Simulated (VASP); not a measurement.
# Al3Pd (Pm-3m) in VASP: further runs

Runs on Al3Pd. Level: PBE. Tasks: single point.

Program: VASP 6.6.1. These are calculated values, not measurements. Logs are shortened: lines on timing, memory, paths and dates and some standing lists are left out, and cuts for length are marked.

## Step 1: The cell of the first run

The structure is cubic, space group Pm-3m (No. 221). Conventional cell: a = 3.962 Å, b = 3.962 Å, c = 3.962 Å, α = 90.00°, β = 90.00°, γ = 90.00°. Pd (site symmetry m-3m) has 12 Al at 2.80 Å within 3.7 Å. Al (site symmetry 4/mmm) has 4 Pd at 2.80 Å and 8 Al at 2.80 Å within 3.7 Å.

## Step 2: Single point, PBE

INCAR

```
PREC = Accurate
ENCUT = 500
EDIFF = 1E-6
ISMEAR = -1
SIGMA = 0.05
LREAL = False
LASPH = True
NELM = 120
ALGO = Normal
ISIF = 2
LWAVE = False
LCHARG = False
GGA = PE
NBANDS = 18
GGA_COMPAT = False
```

KPOINTS

```
regular mesh
0
Gamma
  5 5 5
```

POSCAR

```
Al3Pd
1.0
    3.9619993578      0.0000000000      0.0000000000
    0.0000000000      3.9619993578      0.0000000000
    0.0000000000      0.0000000000      3.9619993578
Pd Al
1 3
Direct
    0.0000000000      0.0000000000      0.0000000000
    0.0000000000      0.5000000000      0.5000000000
    0.5000000000      0.0000000000      0.5000000000
    0.5000000000      0.5000000000      0.0000000000
```

Potentials or basis: VASP PAW PBE potentials, release 64 (Pd, Al).

Run with:

```
cat potpaw_PBE.64/Pd/POTCAR potpaw_PBE.64/Al/POTCAR > POTCAR
mpirun -np 1 vasp_std > vasp.out
```

OUTCAR:

```text
PREC = Accurate
   ENCUT = 500
   EDIFF = 1E-6
   ISMEAR = -1
   LREAL = False
   LASPH = True
   NELM = 120
   ISIF = 2
   GGA = PE

 ion  position               nearest neighbor table
   1  0.000  0.000  0.000-   2 2.80   3 2.80   4 2.80   2 2.80   3 2.80   2 2.80   4 2.80   2 2.80
                             3 2.80   4 2.80   3 2.80   4 2.80
   2  0.000  0.500  0.500-   1 2.80   3 2.80   4 2.80   1 2.80   4 2.80   1 2.80   3 2.80   1 2.80
                             3 2.80   4 2.80   4 2.80   3 2.80
   3  0.500  0.000  0.500-   1 2.80   2 2.80   4 2.80   1 2.80   4 2.80   2 2.80   4 2.80   4 2.80
                             1 2.80   2 2.80   1 2.80   2 2.80
   4  0.500  0.500  0.000-   1 2.80   2 2.80   3 2.80   2 2.80   3 2.80   1 2.80   3 2.80   3 2.80
                             1 2.80   2 2.80   2 2.80   1 2.80

  LATTYP: Found a simple cubic cell.
 ALAT       =     3.9619993578

  Lattice vectors:

 A1 = (   3.9619993578,   0.0000000000,   0.0000000000)
 A2 = (   0.0000000000,   3.9619993578,   0.0000000000)
 A3 = (   0.0000000000,   0.0000000000,   3.9619993578)

Analysis of symmetry for initial positions (statically):
=====================================================================
 Subroutine PRICEL returns:
 Original cell was already a primitive cell.

 Routine SETGRP: Setting up the symmetry group for a
 simple cubic supercell.

 Subroutine GETGRP returns: Found 48 space group operations
 (whereof 48 operations were pure point group operations)
 out of a pool of 48 trial point group operations.

The static configuration has the point symmetry O_h .

Analysis of symmetry for dynamics (positions and initial velocities):
=====================================================================
 Subroutine PRICEL returns:
 Original cell was already a primitive cell.

 Routine SETGRP: Setting up the symmetry group for a
 simple cubic supercell.

 Subroutine GETGRP returns: Found 48 space group operations
 (whereof 48 operations were pure point group operations)
 out of a pool of 48 trial point group operations.

The dynamic configuration has the point symmetry O_h .

 Subroutine INISYM returns: Found 48 space group operations
 (whereof 48 operations are pure point group operations),
 and found     1 'primitive' translations

[... 81 lines left out ...]
   ENCUT  =  500.0 eV  36.75 Ry    6.06 a.u.   7.22  7.22  7.22*2*pi/ulx,y,z
   NELM   =    120;   NELMIN=  2; NELMDL= -5     # of ELM steps
   EDIFF  = 0.1E-05   stopping-criterion for ELM
   LREAL  =      F    real-space projection
   EDIFFG = 0.1E-04   stopping-criterion for IOM
   NSW    =      0    number of steps for IOM
   IBRION =     -1    ionic relax: 0-MD 1-quasi-New 2-CG
   NFREE  =      0    steps in history (QN), initial steepest desc. (CG)
   ISIF   =      2    stress and relaxation
   ISYM   =      2    0-nonsym 1-usesym 2-fastsym
   POTIM  = 0.5000    time-step for ionic-motion
   TEBEG  =    0.0;   TEEND  =   0.0 temperature during run
   PSTRESS=    0.0 pullay stress
   NELECT =      19.0000    total number of electrons
   NUPDOWN=      -1.0000    fix difference up-down
   EMIN   =  10.00;   EMAX   =-10.00  energy-range for DOS
   EFERMI =   0.00;   METHOD = LEGACY
   ISMEAR =    -1;   SIGMA  =   0.05  broadening in eV -4-tet -1-fermi 0-gaus
   EFERMI_NEDOS =   21; number of points for ismear=-14 and -15
   IALGO  =     38    algorithm
   IMIX   =      4    mixing-type and parameters
     AMIX     =   0.40;   BMIX     =  1.00
     AMIX_MAG =   1.60;   BMIX_MAG =  1.00
  volume/ion in A,a.u.               =      15.55       104.93
  Fermi-wavevector in a.u.,A,eV,Ry     =   1.102584  2.083581 16.540482  1.215691
  Thomas-Fermi vector in A             =   2.239029
   LORBIT       =      0    0 simple, 1 ext, 2 COOP (PROOUT), +10 PAW based schemes
   GGA     = PE    functional components
   LHFCALC =     F    Hartree Fock is set to
   AEXX    =    0.0000 exact exchange contribution
   IVDW    =     0    specifies the selected vdW correction
   LEPSILON=     F    determine dielectric tensor
   LRPA    =     F    only Hartree local field effects (RPA)
 non-spin polarized calculation
  energy-cutoff  :      500.00
  volume of cell :       62.19
 maximum number of plane-waves:      1594
 NGX is ok and might be reduce to    30

 number of electron      18.9999998 magnetization

 Free energy of the ion-electron system (eV)
  ---------------------------------------------------
  ext. energy  EPLUGINS =         0.00000000
  ---------------------------------------------------
  free energy    TOTEN  =       -17.77502557 eV

  energy without entropy =      -17.75747841  energy(sigma->0) =      -17.76625199

 E-fermi :   9.0892     XC(G=0): -11.0175

 val. band max:        9.0395559763   @ k =   0.4000   0.0000   0.0000
 cond. band min:       9.2621434538   @ k =   0.0000   0.0000   0.0000
 fundamental gap:      0.2225874775
 Fermi energy:         9.0891576038

 k-point     1 :       0.0000    0.0000    0.0000
  band No.  band energies     occupation
      1      -1.8279      2.00000
      2       4.1830      2.00000
      3       4.1830      2.00000
      4       5.5287      2.00000
      5       5.5287      2.00000
      6       5.5287      2.00000
[... 187 lines left out ...]
      5       5.1522      2.00000
      6       5.1522      2.00000
[... 10 lines left out ...]
     17      19.9782      0.00000
     18      20.3242      0.00000

------------------------ aborting loop because EDIFF is reached ----------------------------------------

  FORCE on cell =-STRESS in cart. coord.  units (eV):
  Direction    XX          YY          ZZ          XY          YZ          ZX
  --------------------------------------------------------------------------------------
  -------------------------------------------------------------------------------------
  Total       -0.0003432     -0.0003432     -0.0003432      0.0000000      0.0000000     -0.0000000
  in kB       -0.0088423     -0.0088423     -0.0088423      0.0000000      0.0000000     -0.0000000
  external PRESSURE =      -0.0088423 kB  Pullay stress =       0.0000000 kB

 VOLUME and BASIS-vectors are now :
 -----------------------------------------------------------------------------
  energy-cutoff  :      500.00
  volume of cell :       62.19
      direct lattice vectors                 reciprocal lattice vectors
     3.961999358  0.000000000  0.000000000     0.252397820  0.000000000  0.000000000
     0.000000000  3.961999358  0.000000000     0.000000000  0.252397820  0.000000000
     0.000000000  0.000000000  3.961999358     0.000000000  0.000000000  0.252397820

 POSITION                                       TOTAL-FORCE (eV/Angst)
 -----------------------------------------------------------------------------------
      0.00000      0.00000      0.00000         0.000000      0.000000      0.000000
      0.00000      1.98100      1.98100         0.000000      0.000000      0.000000
      1.98100      0.00000      1.98100         0.000000      0.000000      0.000000
      1.98100      1.98100      0.00000         0.000000      0.000000      0.000000
 -----------------------------------------------------------------------------------
    total drift:                                0.000000     -0.000000      0.000000

  FREE ENERGIE OF THE ION-ELECTRON SYSTEM (eV)
  ---------------------------------------------------
  free  energy   TOTEN  =       -17.7750255657 eV

  energy  without entropy=      -17.7574784059  energy(sigma->0) =      -17.76625199
```

OSZICAR:

```text
N       E                     dE             d eps       ncg     rms          rms(c)
DAV:   1     0.557976969143E+02    0.55798E+02   -0.74461E+03   360   0.860E+02
DAV:   2    -0.162402464764E+02   -0.72038E+02   -0.67057E+02   394   0.162E+02
DAV:   3    -0.183282641516E+02   -0.20880E+01   -0.20622E+01   472   0.264E+01
DAV:   4    -0.183459741552E+02   -0.17710E-01   -0.17705E-01   442   0.274E+00
DAV:   5    -0.183462409977E+02   -0.26684E-03   -0.26684E-03   446   0.331E-01    0.793E+00
DAV:   6    -0.181073113694E+02    0.23893E+00   -0.36265E+00   374   0.192E+01    0.517E+00
DAV:   7    -0.178086648180E+02    0.29865E+00   -0.70689E-01   374   0.101E+01    0.226E+00
DAV:   8    -0.177827448544E+02    0.25920E-01   -0.76276E-02   376   0.170E+00    0.653E-01
DAV:   9    -0.177751068502E+02    0.76380E-02   -0.18575E-02   388   0.148E+00    0.143E-01
DAV:  10    -0.177750233762E+02    0.83474E-04   -0.84814E-04   408   0.183E-01    0.624E-02
DAV:  11    -0.177750265416E+02   -0.31655E-05   -0.22185E-05   420   0.277E-02    0.347E-02
DAV:  12    -0.177750255657E+02    0.97591E-06   -0.16640E-06   354   0.687E-03
   1 F= -.17775026E+02 E0= -.17766252E+02  d E =-.175472E-01
```

stdout:

```text
POSCAR found type information on POSCAR PdAl
 POSCAR found :  2 types and       4 ions
 scaLAPACK will be used
 LDA part: xc-table for (Slater+PW92), standard interpolation
 POSCAR, INCAR and KPOINTS ok, starting setup
 FFT: planning ... GRIDC
 FFT: planning ... GRID_SOFT
 FFT: planning ... GRID
 WAVECAR not read
 entering main loop
```

Run time: 12 s. Hardware: 1 thread of Intel Xeon 8481C, shared host; peak memory 0.16 GiB.

What came out:

* Free energy: -17.7750 eV
* Pressure: 0.0 GPa
* Band gap on the k mesh: zero (an odd number of electrons rules out a gap without spin polarisation)

(Part 1 of 2 ends here.)

The gap in the log of VASP goes by the Fermi energy; the results here count the filled bands.